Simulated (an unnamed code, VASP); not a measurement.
## RbP3 in VASP and in the unnamed code

```
Rb P
1.0
     3.90289    2.25333    3.66558
    -3.90289    2.25333    3.66558
     0.00000   -4.50667    3.66558
Rb P
2 6
Direct
  0.26900 0.26900 0.26900
  0.73100 0.73100 0.73100
  0.79700 0.25200 0.79700
  0.79700 0.79700 0.25200
  0.25200 0.79700 0.79700
  0.20300 0.74800 0.20300
  0.74800 0.20300 0.20300
  0.20300 0.20300 0.74800
```

Alike in both runs: task relaxation of cell and atoms; functional PBE; k mesh 3 × 3 × 3; occupations gaussian, width 0.1 eV; no spin polarisation.

|  | VASP | unnamed code |
| --- | --- | --- |
| version | VASP 6.6.1 | unnamed code |
| potentials or method | VASP PAW PBE potentials, release 64 (Rb_sv, P), cutoff 600 eV | scalar-relativistic, plane waves, PAW |
| valence electrons in the cell | 48 | 48 |

The unnamed code gave:

| Property | Result |
| --- | --- |
| gap on the k mesh at the Fermi level, each at its own relaxed structure (eV) | 1.06 |
| relaxed volume (Å³/atom) | 38.97 |
| relaxed cell length with the largest relative difference (Å) | 6.951 |

Problem. Estimate VASP's values.

Solution. gap on the k mesh at the Fermi level, each at its own relaxed structure (eV): 1.06; relaxed volume (Å³/atom): 38.00; relaxed cell length with the largest relative difference (Å): 6.958.

Noted on VASP's run: the volume moved by over 15 %.

Time and hardware:

- unnamed code: 53 s of wall time on 1 thread of an Arm Neoverse V1, started by `dft run input.yaml --threads 1 --pin off --max-ram 2560MiB --backend cpu --events-out ev --progress --plain --runs-dir out`.

Each time is that of a single run on a shared host, so it is rough. The unnamed code's time covers its whole relaxation, of 13 steps. The unnamed code was a development build.
